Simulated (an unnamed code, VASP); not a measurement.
## C: VASP beside the unnamed code

File INCAR:

```
  ALGO = Normal
  EDIFF = 1E-6
  EDIFFG = -0.01
  ENCUT = 600
  GGA = PE
  IBRION = 2
  ISIF = 3
  ISMEAR = 0
  LASPH = T
  LCHARG = F
  LREAL = F
  LWAVE = F
  NELM = 100
  NSW = 100
  PREC = Accurate
  SIGMA = 0.1
```

Contents of KPOINTS:

```
k-points
0
Gamma
  32 32 28
```

File POSCAR:

```
C
1.0
    1.7002592782      0.0000000000      0.0000000000
    0.0000000000      1.7002592782      0.0000000000
    0.0000000000      0.0000000000      1.9750966860
C
1
Direct
    0.5000000000      0.5000000000      0.0000000000
```

Input for the unnamed code:

```yaml
crystal:
  lattice:
    - [1.7002592782, 0.0, 0.0]
    - [0.0, 1.7002592782, 0.0]
    - [0.0, 0.0, 1.975096686]
  atoms:
    - { symbol: C, position: [0.5, 0.5, 0.0] }
basis:
  ecutwfc: 420
kpoints:
  mp_grid: { grid: [32, 32, 28] }
hamiltonian:
  xc: pbe
scf:
  occupations: { method: gaussian, width: 0.1 }
output:
  forces: true
  stress: true
  eigenvalues: true
  write_density: true
  write_potential: true
  elf: true
  volumetric_format: npy
relax:
  adjacent_minimum: "off"
  f_tol: 0.01
  max_steps: 80
  cell: { stress_tol: 0.05 }
```

Alike in both runs: task relaxation of cell and atoms; functional PBE; k mesh 32 × 32 × 28; occupations gaussian, width 0.1 eV; no spin polarisation.

|  | VASP | unnamed code |
| --- | --- | --- |
| version | VASP 6.6.1 | unnamed code |
| potentials or method | VASP PAW PBE potentials, release 64 (C) | scalar-relativistic, plane waves, PAW |
| plane-wave cutoff (eV) | 600 | 420 |
| valence electrons in the cell | 4 | 4 |

|  | VASP | unnamed code | unnamed code less VASP |
| --- | --- | --- | --- |
| gap on the k mesh at the Fermi level, each at its own relaxed structure (eV) | none | none | - |
| relaxed volume (Å³/atom) | 5.81 | 5.81 | +0.001 |
| relaxed length of the cell vector where the two differ most in proportion (Å) | 2.049 | 2.049 | +0.0008 |

A gap of «none» marks a metal or a gap that the smearing closes.

Time and hardware:

|  | VASP | unnamed code |
| --- | --- | --- |
| wall time | not given | 249 s |
| run on | 1 core | 1 thread |
| processor | Intel Xeon 6975P-C (Granite Rapids) | Intel Xeon at 2.5 GHz (Skylake/Cascade Lake) |
| launch command | `mpirun -np 1 vasp_std > vasp.out` | `dft run input.yaml --threads 1 --pin off --max-ram 2560MiB --backend cpu --events-out ev --progress --plain --runs-dir out` |

Each run was timed once on a host shared with other jobs, which can slow it. The unnamed code's time covers its whole relaxation, of 11 steps. The unnamed code was a development build. These times show the scale of the cost.
